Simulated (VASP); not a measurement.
# Ti (P6/mmm) in VASP: further runs, part 2 of 2

VASP 6.6.1. Earlier steps stand in the parts before.

## 4. Single point, PBE

This run uses another cell than the first one, of 17.95 Å³/atom.

The input, INCAR:

```
SYSTEM = Ti
ALGO = Fast
EDIFF = 1E-6
ENCUT = 520
GGA = PE
ISIF = 2
ISMEAR = 0
LASPH = .True.
LCHARG = .False.
LREAL = .False.
LWAVE = .False.
NBANDS = 25
NELM = 80
PREC = Accurate
SIGMA = 0.15
```

The input, KPOINTS:

```
k-points
0
Gamma
  12 12 14
  0 0 0
```

The input, POSCAR:

```
Ti
1.0
    4.6859000000      0.0000000000      0.0000000000
   -2.3429500000      4.0581084396      0.0000000000
    0.0000000000      0.0000000000      2.8317615649
Ti
3
Direct
    0.0000000000      0.0000000000      0.0000000000
    0.3333333333      0.6666666667      0.5000000000
    0.6666666667      0.3333333333      0.5000000000
```

Potentials or basis: VASP PAW PBE potentials, release 64 (Ti_sv).

Command:

```sh
$ cat potpaw_PBE.64/Ti_sv/POTCAR > POTCAR
$ mpirun -np 1 vasp_std > vasp.out
```

OUTCAR:

```text
SYSTEM = Ti
   EDIFF = 1E-6
   ENCUT = 520
   GGA = PE
   ISIF = 2
   ISMEAR = 0
   LASPH = .True.
   LREAL = .False.
   NELM = 80
   PREC = Accurate

 ion  position               nearest neighbor table
   1  0.000  0.000  0.000-
   2  0.333  0.667  0.500-   3 2.71   3 2.71   3 2.71
   3  0.667  0.333  0.500-   2 2.71   2 2.71   2 2.71

  LATTYP: Found a hexagonal cell.
 ALAT       =     4.6859000000
 C/A-ratio  =     0.6043154068

  Lattice vectors:

 A1 = (   4.6859000000,   0.0000000000,   0.0000000000)
[... 193 lines left out ...]
      4     -25.3858      2.00000
      5     -25.3858      2.00000
      6     -25.2505      2.00000
[... 661 lines left out ...]
     24       9.7970      0.00000
     25      10.4717      0.00000

 [... further k-points ...]
[... 5 lines left out ...]
  --------------------------------------------------------------------------------------
  -------------------------------------------------------------------------------------
  Total       -2.0768465     -2.0768465     -0.7841820      0.0000000      0.0000000      0.0000000
  in kB      -61.7933346    -61.7933346    -23.3321156      0.0000000      0.0000000      0.0000000
  external PRESSURE =     -48.9729283 kB  Pullay stress =       0.0000000 kB

 VOLUME and BASIS-vectors are now :
 -----------------------------------------------------------------------------
  energy-cutoff  :      520.00
  volume of cell :       53.85
      direct lattice vectors                 reciprocal lattice vectors
     4.685900000  0.000000000  0.000000000     0.213406176  0.123210113  0.000000000
    -2.342950000  4.058108440  0.000000000     0.000000000  0.246420226  0.000000000
     0.000000000  0.000000000  2.831761565     0.000000000  0.000000000  0.353137076

 POSITION                                       TOTAL-FORCE (eV/Angst)
 -----------------------------------------------------------------------------------
      0.00000      0.00000      0.00000         0.000000      0.000000      0.000000
     -0.00000      2.70541      1.41588        -0.000000      0.000000     -0.000000
      2.34295      1.35270      1.41588         0.000000     -0.000000      0.000000
 -----------------------------------------------------------------------------------
    total drift:                                0.000000      0.000000     -0.000000

  FREE ENERGIE OF THE ION-ELECTRON SYSTEM (eV)
  ---------------------------------------------------
  free  energy   TOTEN  =       -23.4893189265 eV

  energy  without entropy=      -23.4576652584  energy(sigma->0) =      -23.47349209
```

Run time: 4.9 min. Hardware: 1 thread of Intel Xeon 6975P-C (Granite Rapids), shared host; peak memory 0.28 GiB.

Results:

| Property | Result |
| --- | --- |
| Free energy | -23.4893 eV |
| Pressure | -4.9 GPa |
| Band gap on the k mesh | zero (bands 18 and 19 overlap by 0.26 eV) |

Stress tensor (GPa, compression positive):
```
-6.18  0.00  0.00
 0.00 -6.18  0.00
 0.00  0.00 -2.33
```

Levels at points of the mesh, in eV from the Fermi level:
```csv
k point,band 16,band 17,band 18,band 19,band 20,band 21
"(0.00, 0.00, 0.00)",-0.69,-0.60,-0.60,-0.13,0.56,1.24
"(0.50, 0.00, 0.00)",-0.37,-0.33,-0.33,0.07,0.44,0.90
"(0.00, 0.00, 0.50)",-1.59,-1.47,-1.47,0.97,0.97,1.24
"(0.50, 0.00, 0.50)",-1.04,-0.61,-0.47,0.38,0.85,0.89
```

Caveat: the cell stands under tension.

## 5. Single point, RPBE

This run uses another cell than the first one, of 18.67 Å³/atom.

The input, INCAR:

```
SYSTEM = Ti
PREC = Accurate
ENCUT = 500
EDIFF = 1E-6
ISMEAR = 0
SIGMA = 0.15
LREAL = .FALSE.
LASPH = .TRUE.
NELM = 120
ALGO = Normal
ISIF = 2
LWAVE = .FALSE.
LCHARG = .FALSE.
GGA = RP
NBANDS = 25
GGA_COMPAT = .FALSE.
```

The input, KPOINTS:

```
regular mesh
0
G
  12 12 14
  0 0 0
```

POSCAR, as its differences from that of step 4:

```diff
@@ -4,3 +4,3 @@
    -2.3429500000      4.0581084396      0.0000000000
-    0.0000000000      0.0000000000      2.8317615649
+    0.0000000000      0.0000000000      2.9450000000
 Ti
```

Command:

```sh
$ cat potpaw_PBE.64/Ti_sv/POTCAR > POTCAR
$ mpirun -np 1 vasp_std > vasp.out
```

Run time: 3.4 min. Hardware: 1 thread of AMD EPYC 7R43 (Zen 3), shared host; peak memory 0.25 GiB.

Results (log left out):

```yaml
Free_energy: -22.2668 eV
Pressure: -5.5 GPa
Band_gap_on_the_k_mesh: zero (bands 18 and 19 overlap by 0.28 eV)
```

Stress tensor (GPa, compression positive):
```
-4.48  0.00  0.00
 0.00 -4.48  0.00
 0.00  0.00 -7.63
```

Levels at points of the mesh, in eV from the Fermi level:
| k point | band 14 | band 15 | band 16 | band 17 | band 18 | band 19 | band 20 | band 21 | band 22 | band 23 |
| --- | --- | --- | --- | --- | --- | --- | --- | --- | --- | --- |
| (0.00, 0.00, 0.00) | -1.73 | -0.67 | -0.67 | -0.58 | -0.58 | 0.04 | 0.72 | 1.20 | 1.20 | 1.57 |
| (0.50, 0.00, 0.00) | -3.52 | -2.40 | -0.33 | -0.27 | -0.27 | 0.12 | 0.57 | 0.86 | 0.91 | 1.65 |
| (0.00, 0.00, 0.50) | -1.84 | -1.81 | -1.81 | -1.44 | -1.44 | 1.04 | 1.04 | 1.10 | 1.10 | 2.65 |
| (0.50, 0.00, 0.50) | -1.99 | -1.46 | -1.01 | -0.70 | -0.65 | 0.39 | 0.65 | 0.73 | 0.91 | 2.00 |

Caveat: the cell stands under tension; the PAW data sets were made with another functional, which shifts forces and pressure a little.

## 6. The runs side by side

```tsv
level	cell	cutoff (eV)	gap on the mesh (eV)	pressure (GPa)
PBE	a = 4.472, b = 4.472, c = 3.058 Å, angles 90.0, 90.0, 120.0°, 3 atoms	520	none	-3.2
PBE	a = 4.487, b = 4.488, c = 3.058 Å, angles 90.0, 90.0, 120.0°, 3 atoms	520	none	-3.8
PBE	a = 4.686, b = 4.686, c = 2.832 Å, angles 90.0, 90.0, 120.0°, 3 atoms	520	none	-4.9
RPBE	a = 4.686, b = 4.686, c = 2.945 Å, angles 90.0, 90.0, 120.0°, 3 atoms	500	none	-5.5
```

Alike in all rows: task single point; potentials or basis VASP PAW PBE potentials, release 64 (Ti_sv); no spin polarisation; k mesh 12 × 12 × 14; smearing gaussian 0.15 eV.

Caveats: the cell stands under tension (at least some runs); the stress differs along the axes, from -14 to 2 GPa (at least some runs); the stress differs along the axes, from -14 to 1 GPa (at least some runs); the PAW data sets were made with another functional, which shifts forces and pressure a little (at least some runs).

Absolute energies hang on the potentials; compare differences alone.
